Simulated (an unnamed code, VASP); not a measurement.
## One calculation of MnS, two programs

INCAR

```
PREC = Accurate ; ENCUT = 500
EDIFF = 1E-6 ; ISMEAR = 0
SIGMA = 0.05 ; LREAL = F
LASPH = T ; NELM = 120
ALGO = Normal ; ISIF = 2
LWAVE = F ; LCHARG = F
GGA = PE ; NBANDS = 16
GGA_COMPAT = F
```

Contents of KPOINTS:

```
Automatic mesh
0
Gamma
  10 10 10
```

The input POSCAR:

```
MnS
1.0
    0.0000000000      2.7033702769      2.7033702769
    2.7033702769      0.0000000000      2.7033702769
    2.7033702769      2.7033702769      0.0000000000
Mn S
1 1
Direct
    0.0000000000      0.0000000000      0.0000000000
    0.2500000000      0.2500000000      0.2500000000
```

Input for the unnamed code:

```yaml
crystal:
  lattice:
    - [0.0, 2.7033702769, 2.7033702769]
    - [2.7033702769, 0.0, 2.7033702769]
    - [2.7033702769, 2.7033702769, 0.0]
  atoms:
    - { symbol: Mn, position: [0.0, 0.0, 0.0] }
    - { symbol: S, position: [0.25, 0.25, 0.25] }
basis:
  ecutwfc: 420
  ecutrho_ratio: 4
kpoints:
  mp_grid: { grid: [10, 10, 10] }
hamiltonian:
  xc: pbe
scf:
  occupations: { method: gaussian, width: 0.05 }
output:
  forces: true
  stress: true
  eigenvalues: true
```

Alike in both runs: task single point; functional PBE; k mesh 10 × 10 × 10; occupations gaussian, width 0.05 eV; no spin polarisation.

|  | VASP | unnamed code |
| --- | --- | --- |
| version | VASP 6.6.1 | unnamed code |
| potentials or method | VASP PAW PBE potentials, release 64 (Mn_pv, S) | scalar-relativistic, plane waves, PAW |
| plane-wave cutoff (eV) | 500 | 420 |
| valence electrons in the cell | 19 | 21 |

|  | VASP | unnamed code | unnamed code less VASP |
| --- | --- | --- | --- |
| gap on the k mesh at the Fermi level (eV) | none | none | - |
| pressure (GPa) | -18.8 | -18.9 | -0.09 |

A gap of «none» marks a metal or a gap that the smearing closes. VASP's potentials hold 19 valence electrons a cell and the unnamed code's 21, so a difference there can come from the potentials and not from the codes.

Time and hardware:

|  | unnamed code | VASP |
| --- | --- | --- |
| wall time | 1.3 s | not given |
| run on | 1 thread | 1 core |
| processor | Intel Xeon 6975P-C (Granite Rapids) | Intel Xeon 8259CL |
| launch command | `dft run input.yaml --threads 1 --pin off --max-ram 2560MiB --backend cpu --events-out ev --progress --plain --runs-dir out` | `mpirun -np 1 vasp_std > vasp.out` |

Each run was timed once on a host shared with other jobs, which can slow it. A run may also have computed things that aren't shown. The unnamed code was a development build. These times show the scale of the cost.
